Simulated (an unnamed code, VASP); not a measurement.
CaS in VASP and in the unnamed code

```
Ca S
1.0
     0.00000    2.85848    2.85848
     2.85848    0.00000    2.85848
     2.85848    2.85848    0.00000
Ca S
1 1
Direct
  0.00000 0.00000 0.00000
  0.50000 0.50000 0.50000
```

Change from the starting cell: hydrostatic strain +0.4%.

Alike in both runs: task single point; functional PBE; k mesh 8 × 8 × 8; occupations fermi-dirac, width 0.02 eV; no spin polarisation.

|  | VASP | unnamed code |
| --- | --- | --- |
| version | VASP 6.6.1 | unnamed code |
| potentials or method | VASP PAW PBE potentials, release 64 (Ca_sv, S) | plane waves, PAW |
| plane-wave cutoff (eV) | 500 | 420 |
| valence electrons in the cell | 16 | 16 |

|  | VASP | unnamed code | unnamed code less VASP |
| --- | --- | --- | --- |
| gap on the k mesh at the Fermi level (eV) | 2.38 | 2.39 | +0.005 |
| pressure (GPa) | 0.0 | -0.2 | -0.14 |

The functional is the same, so the differences come from potentials, cutoffs and numerics.
